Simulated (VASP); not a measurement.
Input of a VASP 6.6.1 run:

The input INCAR:

```
PREC     = Accurate       # precision mode
ENCUT    = 500            # plane-wave cutoff, eV
EDIFF    = 1E-6           # SCF threshold, eV
ISMEAR   = -1             # smearing method
SIGMA    = 0.15           # smearing width, eV
LREAL    = False          # projectors in reciprocal space
LASPH    = True           # aspherical terms in the spheres
NELM     = 120            # most SCF steps
ALGO     = Normal         # electronic algorithm
ISIF     = 2              # what is computed and relaxed
LWAVE    = False          # write WAVECAR
LCHARG   = False          # write CHGCAR
GGA      = PS             # functional
NBANDS   = 15             # bands
GGA_COMPAT= False
```

Contents of KPOINTS:

```
Automatic mesh
0
Gamma
  9 9 9
```

The input POSCAR:

```
Al2Pt
1.0
    0.0000000000      2.9485606303      2.9485606303
    2.9485606303      0.0000000000      2.9485606303
    2.9485606303      2.9485606303      0.0000000000
Al Pt
2 1
Direct
    0.2500000000      0.2500000000      0.2500000000
    0.7500000000      0.7500000000      0.7500000000
    0.0000000000      0.0000000000      0.0000000000
```

Potentials or basis: VASP PAW PBE potentials, release 64 (Al, Pt).

Run with:

```console
$ cat potpaw_PBE.64/Al/POTCAR potpaw_PBE.64/Pt/POTCAR > POTCAR
$ mpirun -np 1 vasp_std > vasp.out
```

Question: Predict the pressure.

Answer: 0.0 GPa.

Question: Estimate the band gap on the k mesh.

Answer: Zero (bands 8 and 9 overlap by 5.27 eV).

Caveat: the PAW data sets were made with another functional, which shifts forces and pressure a little; spin-orbit coupling is left out, which moves the levels of the heavy elements.

The PBEsol single point behind this (3 atoms in its input) took 38 s of wall time on one MPI rank of Intel Xeon (Emerald Rapids). The host was shared, so the time is rough.
